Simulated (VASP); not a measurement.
# MnO2 (C2/m) in VASP: single point with PBE+D3(BJ)

Aim: the single point of MnO2 with PBE+D3(BJ).

Everything below comes from runs of VASP 6.6.1. Logs are shortened: lines on timing, memory, paths and dates and some standing lists are left out, and cuts for length are marked.

## (1) The cell of the first run

The structure is monoclinic, space group C2/m (No. 12). Conventional cell: a = 5.166 Å, b = 8.516 Å, c = 5.197 Å, α = 90.00°, β = 110.68°, γ = 90.00°. Within 2.5 Å of Mn (site symmetry 2/m) lie 6 O at 1.92 to 2.25 Å. Within 2.5 Å of Mn (site symmetry 2) lie 6 O at 1.88 to 1.95 Å. Within 2.5 Å of O (site symmetry m) lie 3 Mn at 1.88 to 2.25 Å and 1 O at 2.49 Å. Within 3.0 Å of O (site symmetry 1) lie 3 Mn at 1.92 to 1.95 Å and 8 O at 2.52 to 2.97 Å.

## (2) Single point, PBE+D3(BJ), collinear spin, ferromagnetic start (atoms taken out)

The input, INCAR:

```
  PREC = Accurate
  ENCUT = 700
  EDIFF = 1E-6
  ISMEAR = 0
  SIGMA = 0.1
  LREAL = False
  LASPH = True
  NELM = 200
  ALGO = Normal
  ISIF = 2
  LWAVE = False
  LCHARG = True
  ISPIN = 2
  MAGMOM = 3.46 2.74 2.74 0.13 0 0 0 0 0.13
  LORBIT = 11
  LMAXMIX = 4
  GGA = PE
  IVDW = 12
  LELF = True
  LVHAR = True
  NBANDS = 54
  GGA_COMPAT = False
```

The input, KPOINTS:

```
Automatic mesh
0
Gamma
  4 4 4
```

The input, POSCAR:

```
MnO2
1.0
    2.5828603165     -4.2580213335     -0.0102624880
    2.5828603165      4.2580213335     -0.0102624880
   -1.8161368425      0.0000000000      4.8697628481
Mn O
3 6
Direct
    0.0000000000      0.0000000000      0.0000000000
    0.3345324902      0.6654675098      0.0000000000
    0.6654675098      0.3345324902      0.0000000000
    0.6978116884      0.6978116884      0.2225932211
    0.5917953875      0.9204518493      0.8044929963
    0.9204518493      0.5917953875      0.8044929963
    0.0795481507      0.4082046125      0.1955070037
    0.4082046125      0.0795481507      0.1955070037
    0.3021883116      0.3021883116      0.7774067789
```

Potentials or basis: VASP PAW PBE potentials, release 64 (Mn_sv, O).

Launch:

```sh
$ cat potpaw_PBE.64/Mn_sv/POTCAR potpaw_PBE.64/O/POTCAR > POTCAR
$ mpirun -np 1 vasp_std > vasp.out
```

OUTCAR:

```text
PREC = Accurate
   ENCUT = 700
   EDIFF = 1E-6
   ISMEAR = 0
   LREAL = False
   LASPH = True
   NELM = 200
   ISIF = 2
   ISPIN = 2
   LORBIT = 11
   GGA = PE
   IVDW = 12
 IVDW          = 12

 ion  position               nearest neighbor table
   1  0.000  0.000  0.000-   5 1.92   6 1.92   7 1.92   8 1.92   4 2.25   9 2.25
   2  0.335  0.665  0.000-   4 1.88   9 1.88   7 1.93   5 1.93   8 1.95   6 1.95
   3  0.665  0.335  0.000-   4 1.88   9 1.88   8 1.93   6 1.93   5 1.95   7 1.95
   4  0.698  0.698  0.223-   2 1.88   3 1.88   1 2.25
   5  0.592  0.920  0.804-   1 1.92   2 1.93   3 1.95
   6  0.920  0.592  0.804-   1 1.92   3 1.93   2 1.95
   7  0.080  0.408  0.196-   1 1.92   2 1.93   3 1.95
   8  0.408  0.080  0.196-   1 1.92   3 1.93   2 1.95
   9  0.302  0.302  0.777-   2 1.88   3 1.88   1 2.25

  LATTYP: Found a base centered monoclinic cell.
 ALAT       =     5.1657614088
 B/A-ratio  =     1.6485551680
 C/A-ratio  =     1.0061242332
 COS(beta)  =    -0.3531519990

  Lattice vectors:

 A1 = (   2.5828603165,  -4.2580213335,  -0.0102624880)
 A2 = (   2.5828603165,   4.2580213335,  -0.0102624880)
 A3 = (  -1.8161368425,   0.0000000000,   4.8697628481)

Analysis of symmetry for initial positions (statically):
=====================================================================
 Subroutine PRICEL returns:
 Original cell was already a primitive cell.

 Routine SETGRP: Setting up the symmetry group for a
 base centered monoclinic supercell.

 Subroutine GETGRP returns: Found  4 space group operations
 (whereof  4 operations were pure point group operations)
 out of a pool of  4 trial point group operations.

The static configuration has the point symmetry C_2h.

Analysis of symmetry for dynamics (positions and initial velocities):
=====================================================================
 Subroutine PRICEL returns:
 Original cell was already a primitive cell.

 Routine SETGRP: Setting up the symmetry group for a
 base centered monoclinic supercell.

 Subroutine GETGRP returns: Found  4 space group operations
 (whereof  4 operations were pure point group operations)
 out of a pool of  4 trial point group operations.

The dynamic configuration has the point symmetry C_2h.

Analysis of structural, dynamic, and magnetic symmetry:
=====================================================================
 Subroutine PRICEL returns:
 Original cell was already a primitive cell.

 Routine SETGRP: Setting up the symmetry group for a
 base centered monoclinic supercell.

 Subroutine GETGRP returns: Found  4 space group operations
 (whereof  4 operations were pure point group operations)
 out of a pool of  4 trial point group operations.

The overall configuration has the point symmetry C_2h.

 Subroutine INISYM returns: Found  4 space group operations
 (whereof  4 operations are pure point group operations),
 and found     1 'primitive' translations

----------------------------------------------------------------------------------------

                                     Primitive cell

  volume of cell :     106.9554

  direct lattice vectors                    reciprocal lattice vectors
     2.582860317 -4.258021334 -0.010262488     0.193871113 -0.117425433  0.072302591
     2.582860317  4.258021334 -0.010262488     0.193871113  0.117425433  0.072302591
    -1.816136842  0.000000000  4.869762848     0.000817124  0.000000000  0.205653548

  length of vectors
     4.980162488  4.980162488  5.197397736     0.237912601  0.237912601  0.205655172

  position of ions in fractional coordinates (direct lattice)
     0.000000000  0.000000000  0.000000000
     0.334532490  0.665467510  1.000000000
     0.665467510  0.334532490  1.000000000
     0.697811688  0.697811688  0.222593221
     0.591795387  0.920451849  0.804492996
     0.920451849  0.591795387  0.804492996
     0.079548151  0.408204613  0.195507004
[... 68 lines left out ...]
   number of dos      NEDOS =    301   number of ions     NIONS =      9
   total plane-waves  NPLWV = 110592
   dimension x,y,z NGX =    48 NGY =   48 NGZ =   48
   dimension x,y,z NGXF=    96 NGYF=   96 NGZF=   96
   ions per type =               3   6
   NGX,Y,Z   is equivalent  to a cutoff of  16.02, 16.02, 15.35 a.u.
   NGXF,Y,Z  is equivalent  to a cutoff of  32.05, 32.05, 30.71 a.u.
 SYSTEM =  unknown system
   PREC   = accura    normal or accurate (medium, high low for compatibility)
   ISTART =      0    job   : 0-new  1-cont  2-samecut
   ICHARG =      2    charge: 1-file 2-atom 10-const
   ISPIN  =      2    spin polarized calculation?
   LNONCOLLINEAR =      F non collinear calculations
   LSORBIT =      F    spin-orbit coupling
   LASPH  =      T    aspherical Exc in radial PAW
   ENCUT  =  700.0 eV  51.45 Ry    7.17 a.u.  10.74 10.74 11.21*2*pi/ulx,y,z
   NELM   =    200;   NELMIN=  2; NELMDL= -5     # of ELM steps
   EDIFF  = 0.1E-05   stopping-criterion for ELM
   LREAL  =      F    real-space projection
   EDIFFG = 0.1E-04   stopping-criterion for IOM
   NSW    =      0    number of steps for IOM
   IBRION =     -1    ionic relax: 0-MD 1-quasi-New 2-CG
   NFREE  =      0    steps in history (QN), initial steepest desc. (CG)
   ISIF   =      2    stress and relaxation
   ISYM   =      2    0-nonsym 1-usesym 2-fastsym
   POTIM  = 0.5000    time-step for ionic-motion
   TEBEG  =    0.0;   TEEND  =   0.0 temperature during run
   PSTRESS=    0.0 pullay stress
   NELECT =      81.0000    total number of electrons
   NUPDOWN=      -1.0000    fix difference up-down
   EMIN   =  10.00;   EMAX   =-10.00  energy-range for DOS
   EFERMI =   0.00;   METHOD = LEGACY
   ISMEAR =     0;   SIGMA  =   0.10  broadening in eV -4-tet -1-fermi 0-gaus
   EFERMI_NEDOS =   21; number of points for ismear=-14 and -15
   IALGO  =     38    algorithm
   IMIX   =      4    mixing-type and parameters
     AMIX     =   0.40;   BMIX     =  1.00
     AMIX_MAG =   1.60;   BMIX_MAG =  1.00
  volume/ion in A,a.u.               =      11.88        80.20
  Fermi-wavevector in a.u.,A,eV,Ry     =   1.492230  2.819905 30.296763  2.226749
  Thomas-Fermi vector in A             =   2.604784
   LORBIT       =     11    0 simple, 1 ext, 2 COOP (PROOUT), +10 PAW based schemes
   GGA     = PE    functional components
   LHFCALC =     F    Hartree Fock is set to
   AEXX    =    0.0000 exact exchange contribution
   IVDW    =    12    specifies the selected vdW correction
   LEPSILON=     F    determine dielectric tensor
   LRPA    =     F    only Hartree local field effects (RPA)
 spin polarized calculation
 Gauss-broadening in eV      SIGMA  =   0.10
  energy-cutoff  :      700.00
  volume of cell :      106.96
 maximum number of plane-waves:      4514
 NGX is ok and might be reduce to    48
   NGX = 21   NGY = 21   NGZ = 23

 number of electron      81.0000005 magnetization       9.0002339

 Free energy of the ion-electron system (eV)
  ---------------------------------------------------
  ext. energy  EPLUGINS =         0.00000000
  ---------------------------------------------------
  free energy    TOTEN  =       -71.23023759 eV

  energy without entropy =      -71.23023754  energy(sigma->0) =      -71.23023756

 E-fermi :   3.6238     XC(G=0): -10.3107

 val. band max:        3.2882389217   @ k =  -0.2500   0.2500   0.5000
 cond. band min:       3.9512101514   @ k =   0.2500   0.2500   0.5000
 fundamental gap:      0.6629712297
 Fermi energy:         3.6237505349

 spin component 1

 k-point     1 :       0.0000    0.0000    0.0000
  band No.  band energies     occupation
      1     -78.3436      1.00000
      2     -78.1413      1.00000
      3     -78.1303      1.00000
      4     -47.0944      1.00000
      5     -47.0186      1.00000
      6     -46.9739      1.00000
[... 1309 lines left out ...]
     51       6.0685      0.00000
     52      13.2522      0.00000
 Fermi energy:         3.6237505349

 spin component 2

 k-point     1 :       0.0000    0.0000    0.0000
  band No.  band energies     occupation
      1     -74.9600      1.00000
      2     -74.9433      1.00000
      3     -74.9387      1.00000
      4     -43.8565      1.00000
      5     -43.8363      1.00000
      6     -43.7901      1.00000
[... 1309 lines left out ...]
     51       7.3956      0.00000
     52      13.5954      0.00000
 [bands above 52 left out]

------------------------ aborting loop because EDIFF is reached ----------------------------------------

 Edisp (eV)   -1.09320

 E8    (eV) :    -0.3847

  FORCE on cell =-STRESS in cart. coord.  units (eV):
  Direction    XX          YY          ZZ          XY          YZ          ZX
  --------------------------------------------------------------------------------------
  -------------------------------------------------------------------------------------
  Total      -7.37575    -1.77943    -5.22635     0.00000     0.00000     2.08282
  in kB    -110.48782   -26.65566   -78.29005     0.00000     0.00000    31.20041
  external pressure =      -71.81 kB  Pullay stress =        0.00 kB

 VOLUME and BASIS-vectors are now :
 -----------------------------------------------------------------------------
  energy-cutoff  :      700.00
  volume of cell :      106.96
      direct lattice vectors                 reciprocal lattice vectors
     2.582860317 -4.258021334 -0.010262488     0.193871113 -0.117425433  0.072302591
     2.582860317  4.258021334 -0.010262488     0.193871113  0.117425433  0.072302591
    -1.816136842  0.000000000  4.869762848     0.000817124  0.000000000  0.205653548

 POSITION                                       TOTAL-FORCE (eV/Angst)
 -----------------------------------------------------------------------------------
      0.00000      0.00000      0.00000         0.000000      0.000000      0.000000
      2.58286      1.40913     -0.01026         0.000000      0.239666      0.000000
      2.58286     -1.40913     -0.01026         0.000000     -0.239666     -0.000000
      3.20044      0.00000      1.06965         1.940558      0.000000     -0.932153
      2.44485      1.39943      3.90217         0.550336     -0.134236      0.622340
      2.44485     -1.39943      3.90217         0.550336      0.134236      0.622340
      0.90473      1.39943      0.94707        -0.550336     -0.134236     -0.622340
      0.90473     -1.39943      0.94707        -0.550336      0.134236     -0.622340
      0.14914      0.00000      3.77958        -1.940558      0.000000      0.932153
 -----------------------------------------------------------------------------------
    total drift:                                0.000000     -0.000000     -0.000000

  FREE ENERGIE OF THE ION-ELECTRON SYSTEM (eV)
  ---------------------------------------------------
  free  energy   TOTEN  =       -72.3234334283 eV

  energy  without entropy=      -72.3234333784  energy(sigma->0) =      -72.32343340

 total charge

# of ion       s       p       d       tot
------------------------------------------
    1        2.177   6.079   4.436  12.693
    2        2.200   6.105   4.442  12.748
    3        2.200   6.105   4.442  12.748
    4        1.586   3.346   0.000   4.932
    5        1.577   3.398   0.000   4.975
    6        1.577   3.398   0.000   4.975
    7        1.577   3.398   0.000   4.975
    8        1.577   3.398   0.000   4.975
    9        1.586   3.346   0.000   4.932
--------------------------------------------------
tot         16.057  38.574  13.321  67.951

 magnetization (x)

# of ion       s       p       d       tot
------------------------------------------
    1        0.026   0.016   2.853   2.894
    2        0.022   0.017   2.677   2.716
    3        0.022   0.017   2.677   2.716
    4        0.004  -0.039   0.000  -0.035
    5        0.003   0.037   0.000   0.040
    6        0.003   0.037   0.000   0.040
    7        0.003   0.037   0.000   0.040
    8        0.003   0.037   0.000   0.040
    9        0.004  -0.039   0.000  -0.035
--------------------------------------------------
tot          0.091   0.119   8.207   8.417
```

Wall time 8.3 min (1 thread of Intel Xeon Platinum 8488C (Sapphire Rapids), shared host); peak memory 0.59 GiB.

Results:

```yaml
Free_energy: -72.3234 eV
Pressure: -7.2 GPa
Largest_force: 2.153 eV/Å
Band_gap_on_the_k_mesh: 0.66 eV (least direct gap 0.82 eV)
Net_moment: 9.00 μB per cell
Site_moments: Mn +2.89, +2.72 (each value once); O -0.04, +0.04 (each value once) μB
Valence_electrons_inside_the_program's_atomic_spheres: Mn 12.69, 12.75 (each value once); O 4.93, 4.97 (each value once)
Dispersion_energy_per_atom: -0.121 eV
```

Forces in eV/Å, atoms in the order of the input:
```
Mn   0.000  0.000  0.000
Mn   0.000  0.240  0.000
Mn   0.000 -0.240  0.000
O    1.941  0.000 -0.932
O    0.550 -0.134  0.622
O    0.550  0.134  0.622
O   -0.550 -0.134 -0.622
O   -0.550  0.134 -0.622
O   -1.941  0.000  0.932
```

Stress tensor (GPa, compression positive):
```
-11.05   0.00   3.12
  0.00  -2.67   0.00
  3.12   0.00  -7.83
```

Levels at points of the mesh, in eV from the valence-band top:
Spin up:
| k point | band 41 | band 42 | band 43 | band 44 | band 45 | band 46 | band 47 | band 48 | band 49 | band 50 |
| --- | --- | --- | --- | --- | --- | --- | --- | --- | --- | --- |
| (0.00, 0.00, 0.00) | -0.77 | -0.72 | -0.70 | -0.53 | -0.33 | 0.80 | 2.06 | 2.26 | 2.33 | 2.76 |
| (0.50, 0.00, 0.00) | -0.94 | -0.67 | -0.56 | -0.33 | -0.22 | 0.77 | 2.04 | 2.08 | 2.21 | 2.52 |
| (0.50, 0.50, 0.00) | -0.87 | -0.70 | -0.49 | -0.34 | -0.12 | 0.70 | 2.10 | 2.21 | 2.36 | 2.43 |
| (0.00, 0.00, 0.50) | -0.77 | -0.76 | -0.67 | -0.53 | -0.13 | 0.87 | 2.16 | 2.22 | 2.24 | 2.77 |
| (0.50, 0.00, 0.50) | -0.91 | -0.63 | -0.53 | -0.48 | -0.23 | 0.69 | 1.86 | 2.25 | 2.37 | 2.57 |
| (0.50, 0.50, 0.50) | -0.78 | -0.53 | -0.49 | -0.34 | -0.29 | 0.79 | 1.88 | 2.05 | 2.09 | 2.60 |
Spin down:
```
           k point  band 33  band 34  band 35  band 36  band 37  band 38  band 39  band 40
(0.00, 0.00, 0.00)    -2.18    -1.14    -1.13    -0.96     1.00     1.15     1.38     1.52
(0.50, 0.00, 0.00)    -2.22    -1.84    -1.05    -0.97     1.26     1.47     1.62     1.68
(0.50, 0.50, 0.00)    -2.28    -1.63    -1.14    -1.04     1.20     1.56     1.59     1.71
(0.00, 0.00, 0.50)    -2.40    -1.97    -1.18    -1.18     1.01     1.16     1.39     1.50
(0.50, 0.00, 0.50)    -2.22    -1.69    -1.22    -0.98     1.19     1.46     1.62     1.67
(0.50, 0.50, 0.50)    -2.19    -1.78    -1.26    -1.09     1.27     1.54     1.57     1.64
```

Caveat: the cell differs from its parent crystal (atoms taken out); the stress differs along the axes, from -11 to -3 GPa; the run started ferromagnetic, and an antiferromagnetic order may lie lower in energy; forces of over 1 eV/Å act on the atoms, so gaps and moduli don't describe the material at rest.
